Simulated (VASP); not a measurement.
# C (Fmmm) in VASP: notebook, part 2 of 2

VASP 6.6.1.

## 3. Single point, r2SCAN (strain +0.0300 x Voigt [1, 0, 0, 0, 0, 0])

POSCAR reads:

```
C
1.0
    0.0000000000      2.1267565393      3.5617636578
    1.2647588404      0.0000000000      3.5617636578
    1.2647588404      2.1267565393      0.0000000000
C
2
Direct
    0.1667039277      0.8332960723      0.1667039277
    0.8332960723      0.1667039277      0.8332960723
```

INCAR.step1 reads:

```
PREC = Accurate ; ENCUT = 520
ISMEAR = 0 ; SIGMA = 0.05
LREAL = False ; LASPH = True
NELM = 60 ; NBANDS = 11
GGA = PE ; ALGO = Normal
EDIFF = 1E-4 ; LWAVE = True
LCHARG = False
```

INCAR.step2 reads:

```
PREC = Accurate ; ENCUT = 520
EDIFF = 1E-7 ; ISMEAR = 0
SIGMA = 0.05 ; LREAL = False
LASPH = True ; NELM = 60
ALGO = Normal ; ISIF = 2
LWAVE = False ; LCHARG = True
METAGGA = R2SCAN ; LMIXTAU = True
LELF = True ; LVHAR = True
NBANDS = 11 ; ISTART = 1
```

KPOINTS reads:

```
Automatic mesh
0
Gamma
  14 14 14
```

Potentials or basis: VASP PAW PBE potentials, release 64 (C).

Launch:

```console
> cat potpaw_PBE.64/C/POTCAR > POTCAR
> cp INCAR.step1 INCAR
> mpirun -np 1 vasp_std > vasp.out
> cp INCAR.step2 INCAR
> mpirun -np 1 vasp_std > vasp.out
```

OUTCAR:

```text
PREC = Accurate
   ENCUT = 520
   EDIFF = 1E-7
   ISMEAR = 0
   LREAL = False
   LASPH = True
   NELM = 60
   ISIF = 2
   METAGGA = R2SCAN
   ISTART = 1

 ion  position               nearest neighbor table
   1  0.167  0.833  0.167-   2 1.42   2 1.45   2 1.45
   2  0.833  0.167  0.833-   1 1.42   1 1.45   1 1.45

  LATTYP: Found a face centered orthorhombic cell.
 ALAT       =     2.5295176808
 B/A-ratio  =     1.6815510367
 C/A-ratio  =     2.8161603177

  Lattice vectors:

 A1 = (   0.0000000000,   2.1267565393,   3.5617636578)
 A2 = (   1.2647588404,   0.0000000000,   3.5617636578)
 A3 = (   1.2647588404,   2.1267565393,   0.0000000000)

Analysis of symmetry for initial positions (statically):
=====================================================================
 Subroutine PRICEL returns:
 Original cell was already a primitive cell.

 Routine SETGRP: Setting up the symmetry group for a
 face centered orthorhombic supercell.

 Subroutine GETGRP returns: Found  8 space group operations
 (whereof  8 operations were pure point group operations)
 out of a pool of  8 trial point group operations.

The static configuration has the point symmetry D_2h.

Analysis of symmetry for dynamics (positions and initial velocities):
=====================================================================
 Subroutine PRICEL returns:
 Original cell was already a primitive cell.

 Routine SETGRP: Setting up the symmetry group for a
 face centered orthorhombic supercell.

 Subroutine GETGRP returns: Found  8 space group operations
 (whereof  8 operations were pure point group operations)
 out of a pool of  8 trial point group operations.

The dynamic configuration has the point symmetry D_2h.

 Subroutine INISYM returns: Found  8 space group operations
 (whereof  8 operations are pure point group operations),
 and found     1 'primitive' translations

[... 119 lines left out ...]
   METAGGA = R2SCAN    functional components
   LHFCALC =     F    Hartree Fock is set to
   AEXX    =    0.0000 exact exchange contribution
   IVDW    =     0    specifies the selected vdW correction
   LEPSILON=     F    determine dielectric tensor
   LRPA    =     F    only Hartree local field effects (RPA)
 non-spin polarized calculation
 Gauss-broadening in eV      SIGMA  =   0.05
  energy-cutoff  :      520.00
  volume of cell :       19.16
 maximum number of plane-waves:       532
   NGX = 15   NGY = 13   NGZ =  9

 number of electron       8.0000000 magnetization

 Free energy of the ion-electron system (eV)
  ---------------------------------------------------
  ext. energy  EPLUGINS =         0.00000000
  ---------------------------------------------------
  free energy    TOTEN  =       -19.82687597 eV

  energy without entropy =      -19.82687586  energy(sigma->0) =      -19.82687592

 E-fermi :   4.1708     XC(G=0): -10.6208

 val. band max:        4.0487649366   @ k =   0.5000  -0.1429   0.3571
 cond. band min:       4.2992127765   @ k =   0.5000  -0.1429   0.3571
 fundamental gap:      0.2504478399
 Fermi energy:         4.1708319257

 k-point     1 :       0.0000    0.0000    0.0000
  band No.  band energies     occupation
      1     -16.6471      2.00000
      2      -3.1035      2.00000
      3       0.6656      2.00000
      4       0.7447      2.00000
      5       8.0334      0.00000
      6      12.0832      0.00000
      7      12.5885      0.00000
      8      15.8023      0.00000
      9      16.3145      0.00000
     10      27.3664      0.00000
     11      28.4818      0.00000
[... 309 lines left out ...]
 k-point    24 :       0.2857    0.1429   -0.0000
  band No.  band energies     occupation
      1     -16.0842      2.00000
      2      -3.1757      2.00000
      3      -1.2230      2.00000
      4      -0.1357      2.00000
      5      10.3504      0.00000
      6      12.4926      0.00000
      7      14.1424      0.00000
      8      14.3898      0.00000
      9      17.2559      0.00000
     10      25.2757      0.00000
     11      28.3178      0.00000

 [... further k-points ...]

------------------------ aborting loop because EDIFF is reached ----------------------------------------

  FORCE on cell =-STRESS in cart. coord.  units (eV):
  Direction    XX          YY          ZZ          XY          YZ          ZX
  --------------------------------------------------------------------------------------
  -------------------------------------------------------------------------------------
  Total       -3.3603721     -0.3590160      0.0003056     -0.0000000      0.0000000      0.0000000
  in kB     -280.9812607    -30.0195202      0.0255517     -0.0000000      0.0000000      0.0000000
  external PRESSURE =    -103.6584098 kB  Pullay stress =       0.0000000 kB

 VOLUME and BASIS-vectors are now :
 -----------------------------------------------------------------------------
  energy-cutoff  :      520.00
  volume of cell :       19.16
      direct lattice vectors                 reciprocal lattice vectors
     0.000000000  2.126756539  3.561763658    -0.395332283  0.235099783  0.140379893
     1.264758840  0.000000000  3.561763658     0.395332283 -0.235099783  0.140379893
     1.264758840  2.126756539  0.000000000     0.395332283  0.235099783 -0.140379893

 POSITION                                       TOTAL-FORCE (eV/Angst)
 -----------------------------------------------------------------------------------
      1.26476      0.70908      3.56176         0.000000      0.281205      0.000000
      1.26476      3.54444      3.56176         0.000000     -0.281205      0.000000
 -----------------------------------------------------------------------------------
    total drift:                               -0.000000     -0.000000      0.000000

  FREE ENERGIE OF THE ION-ELECTRON SYSTEM (eV)
  ---------------------------------------------------
  free  energy   TOTEN  =       -19.8268759744 eV

  energy  without entropy=      -19.8268758640  energy(sigma->0) =      -19.82687592
```

OUTCAR.step1:

```text
PREC = Accurate
   ENCUT = 520
   ISMEAR = 0
   LREAL = False
   LASPH = True
[... 559 lines left out ...]
      1.26476      0.70908      3.56176         0.000000      0.320672      0.000000
      1.26476      3.54444      3.56176         0.000000     -0.320672      0.000000
 -----------------------------------------------------------------------------------
    total drift:                               -0.000000     -0.000000      0.000000

  FREE ENERGIE OF THE ION-ELECTRON SYSTEM (eV)
  ---------------------------------------------------
  free  energy   TOTEN  =       -18.4040250782 eV

  energy  without entropy=      -18.4040248460  energy(sigma->0) =      -18.40402496
```

OSZICAR.step1:

```text
N       E                     dE             d eps       ncg     rms          rms(c)
DAV:   1     0.152821498727E+01    0.15282E+01   -0.40482E+03  9472   0.644E+02
DAV:   2    -0.190124410515E+02   -0.20541E+02   -0.19723E+02 12603   0.119E+02
DAV:   3    -0.194916562934E+02   -0.47922E+00   -0.47826E+00 11841   0.149E+01
DAV:   4    -0.194936649883E+02   -0.20087E-02   -0.20085E-02 11116   0.117E+00
DAV:   5    -0.194936737276E+02   -0.87393E-05   -0.87391E-05 11970   0.709E-02    0.606E+00
DAV:   6    -0.186671231091E+02    0.82655E+00   -0.69383E-01 10896   0.480E+00    0.353E+00
DAV:   7    -0.184002785198E+02    0.26684E+00   -0.81091E-01 11191   0.522E+00    0.972E-01
DAV:   8    -0.184041493237E+02   -0.38708E-02   -0.20176E-02 10661   0.892E-01    0.118E-01
DAV:   9    -0.184039375499E+02    0.21177E-03   -0.56760E-04 11469   0.153E-01    0.563E-02
DAV:  10    -0.184040250782E+02   -0.87528E-04   -0.15881E-04 10447   0.861E-02
   1 F= -.18404025E+02 E0= -.18404025E+02  d E =-.232199E-06
```

It took 3.8 min on 1 thread of Intel Xeon Platinum 8488C (Sapphire Rapids), shared host; peak memory 0.19 GiB.

What came out:

```
Free energy   : -19.8269 eV
Pressure      : -10.4 GPa
Largest force : 0.281 eV/Å
```

Forces in eV/Å, atoms in the order of the input:
```
C    0.000  0.281  0.000
C    0.000 -0.281  0.000
```

Stress tensor (GPa, compression positive):
```
-28.10   0.00   0.00
  0.00  -3.00   0.00
  0.00   0.00   0.00
```

Caveat: the cell differs from its parent crystal (strain +0.0300 x Voigt [1, 0, 0, 0, 0, 0]); the stress differs along the axes, from -28 to 0 GPa; the PAW data sets were made with another functional, which shifts forces and pressure a little.

## 4. Single point, r2SCAN (strain +0.0450 x Voigt [1, 0, 0, 0, 0, 0])

POSCAR reads:

```
C
1.0
    0.0000000000      2.1267565393      3.5617636578
    1.2831776585      0.0000000000      3.5617636578
    1.2831776585      2.1267565393      0.0000000000
C
2
Direct
    0.1667039277      0.8332960723      0.1667039277
    0.8332960723      0.1667039277      0.8332960723
```

INCAR.step1 reads:

```
PREC     = Accurate       # precision mode
ENCUT    = 520            # plane-wave cutoff, eV
ISMEAR   = 0              # smearing method
SIGMA    = 0.05           # smearing width, eV
LREAL    = F              # projectors in reciprocal space
LASPH    = T              # aspherical terms in the spheres
NELM     = 60             # most SCF steps
NBANDS   = 11             # bands
GGA      = PE             # functional
ALGO     = Normal         # electronic algorithm
EDIFF    = 1E-4           # SCF threshold, eV
LWAVE    = T              # write WAVECAR
LCHARG   = F              # write CHGCAR
```

INCAR.step2 reads:

```
PREC     = Accurate       # precision mode
ENCUT    = 520            # plane-wave cutoff, eV
EDIFF    = 1E-6           # SCF threshold, eV
ISMEAR   = 0              # smearing method
SIGMA    = 0.05           # smearing width, eV
LREAL    = F              # projectors in reciprocal space
LASPH    = T              # aspherical terms in the spheres
NELM     = 60             # most SCF steps
ALGO     = Normal         # electronic algorithm
ISIF     = 2              # what is computed and relaxed
LWAVE    = F              # write WAVECAR
LCHARG   = F              # write CHGCAR
METAGGA  = R2SCAN         # meta-GGA
LMIXTAU  = T            
NBANDS   = 11             # bands
ISTART   = 1
```

KPOINTS is that of step 3.

Launch:

```console
> cat potpaw_PBE.64/C/POTCAR > POTCAR
> cp INCAR.step1 INCAR
> mpirun -np 1 vasp_std > vasp.out
> cp INCAR.step2 INCAR
> mpirun -np 1 vasp_std > vasp.out
```

Run time: 3.3 min. Hardware: 1 thread of Intel Xeon Platinum 8488C (Sapphire Rapids), shared host; peak memory 0.19 GiB.

It converged, with:

```
Free energy   : -19.7672 eV
Pressure      : -15.1 GPa
Largest force : 0.347 eV/Å
```

Forces in eV/Å, atoms in the order of the input:
```
C    0.000  0.347  0.000
C    0.000 -0.347  0.000
```

Stress tensor (GPa, compression positive):
```
-40.49   0.00   0.00
  0.00  -4.80   0.00
  0.00   0.00   0.00
```

Caveat: the cell differs from its parent crystal (strain +0.0450 x Voigt [1, 0, 0, 0, 0, 0]); the stress differs along the axes, from -40 to -0 GPa; the PAW data sets were made with another functional, which shifts forces and pressure a little.

## 5. Summary

| cell | pressure (GPa) | largest force (eV/Å) |
| --- | --- | --- |
| a = 4.148, b = 3.774, c = 2.465 Å, angles 80.4, 63.7, 35.9°, 2 atoms | -5.1 | 0.16 |
| a = 4.148, b = 3.780, c = 2.474 Å, angles 80.2, 63.9, 36.0°, 2 atoms | -10.4 | 0.28 |
| a = 4.148, b = 3.786, c = 2.484 Å, angles 79.9, 64.0, 36.1°, 2 atoms | -15.1 | 0.35 |

Alike in all rows: task single point; level r2SCAN; potentials or basis VASP PAW PBE potentials, release 64 (C); no spin polarisation; k mesh 14 × 14 × 14; cutoff (eV) 520; smearing gaussian 0.05 eV.

Caveats: the PAW data sets were made with another functional, which shifts forces and pressure a little; the stress differs along the axes, from -14 to -0 GPa (at least some runs); the stress differs along the axes, from -28 to 0 GPa (at least some runs); the stress differs along the axes, from -40 to -0 GPa (at least some runs).

Total energies depend on the potentials used, so only differences within one code and one set of settings carry meaning.
